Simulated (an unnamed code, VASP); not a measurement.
GdO: VASP beside the unnamed code

```
Gd O
1.0
     0.00000    2.70000    2.70000
     2.70000    0.00000    2.70000
     2.70000    2.70000    0.00000
Gd O
1 1
Direct
  0.98197 0.00349 0.00503
  0.21345 0.25303 0.25489
```

Alike in both runs: task single point; functional PBE; k mesh 6 × 6 × 6; collinear spin.

|  | VASP | unnamed code |
| --- | --- | --- |
| version | VASP 6.6.1 | unnamed code |
| potentials or method | VASP PAW PBE potentials, release 64 (Gd, O), cutoff 520 eV | plane waves, PAW |
| occupations | fermi-dirac, width 0.1 eV | fermi-dirac |
| valence electrons in the cell | 24 | 24 |

The unnamed code gave:

- pressure (GPa): -0.2
- traceless stress, the component that is largest in VASP (GPa): 0.51
- rms of the force components (eV/Å): 0.090
- net moment per atom (μB): 3.75
- size of the moment on the site where the two differ most (μB): 6.77

Which values does VASP return?

Pressure (GPa): -0.2; traceless stress, the component that is largest in VASP (GPa): 0.55; rms of the force components (eV/Å): 0.094; net moment per atom (μB): 3.76; size of the moment on the site where the two differ most (μB): 6.84.

Site moments also hang on the region over which each program counts them. Atom by atom the forces differ by 0.004 eV/Å (rms over components). The unnamed code's warnings: given moment on shells, stress scf threshold loose.

Spin-orbit coupling is off throughout.
